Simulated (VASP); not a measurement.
Crystal: MnRh.

```xyz
2
Lattice="3.0440 0.0000 0.0000 0.0000 3.0440 0.0000 0.0000 0.0000 3.0440" Properties=species:S:1:pos:R:3 pbc="T T T"
Mn    0.0000    0.0000    0.0000
Rh    1.5220    1.5220    1.5220
```

Program: VASP 6.6.1. Alike in all runs: task single point; level PBEsol; potentials or basis VASP PAW PBE potentials, release 64 (Mn_pv, Rh_pv); cell as given; k mesh 9 × 9 × 9; cutoff (eV) 500; smearing fermi-dirac 0.05 eV.

Q: Order these runs on this cell by their pressure, lowest first.
A. spin collinear, ferromagnetic start; fixed moment (μB) 3.8
B. spin collinear, ferromagnetic start; fixed moment (μB) 4.8
C. spin collinear, ferrimagnetic start; fixed moment (μB) 1.0

A: C (-23.5 GPa), A (-11.9 GPa), B (-4.0 GPa).

Caveats: the cell stands under tension; the PAW data sets were made with another functional, which shifts forces and pressure a little; the total moment is fixed, so each spin has its own Fermi level and the state may be an excited one.

Time and hardware: 3 timed runs behind this (PBEsol single point; inputs of 2 atoms) took 21 to 69 s of wall time each, on one MPI rank of Intel Xeon 8481C. Launch command: `mpirun -np 1 vasp_std > vasp.out`. The hosts were shared, so the times are rough.
